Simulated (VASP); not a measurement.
CsGeCl3, 5 atoms in the cell. It takes space group R3m (No. 160, trigonal). Conventional cell: a = 7.694 Å, b = 7.694 Å, c = 9.535 Å, α = 90.00°, β = 90.00°, γ = 120.00°. Cs (site symmetry 3m) has 12 Cl at 3.86 to 3.90 Å and 8 Ge at 4.60 to 4.93 Å within 5.1 Å. Within 3.2 Å of Ge (site symmetry 3m) lie 6 Cl at 2.37 to 3.10 Å. Within 3.2 Å of Cl (site symmetry m) lie 2 Ge at 2.37 to 3.10 Å. 

- Program: VASP 6.6.1
- Task: single point
- Functional: r2SCAN
- Potentials or basis: VASP PAW PBE potentials, release 64 (Cs_sv, Ge_d, Cl)
- Cutoff: 520 eV
- k mesh: 4 × 4 × 4
- Occupations: fermi-dirac, width 0.03 eV
- Spin: no spin polarisation
- Dipole correction: no
- Further INCAR settings: ALGO = Normal; EDIFF = 1e-07; NBANDS = 30

Potentials or basis: VASP PAW PBE potentials, release 64 (Cs_sv, Ge_d, Cl).

Command:

```sh
$ cat potpaw_PBE.64/Cs_sv/POTCAR potpaw_PBE.64/Ge_d/POTCAR potpaw_PBE.64/Cl/POTCAR > POTCAR
$ cp INCAR.step1 INCAR
$ mpirun -np 1 vasp_std > vasp.out
$ cp INCAR.step2 INCAR
$ mpirun -np 1 vasp_std > vasp.out
```

Hardware: 1 thread of Intel(R) Xeon(R) Platinum 8559C (Emerald Rapids) (shared host).

How long does it take, and how much memory?

It took 2.9 min on 1 thread of Intel(R) Xeon(R) Platinum 8559C (Emerald Rapids), with other jobs on the host, peak memory 0.31 GiB. Counts: k points 13.
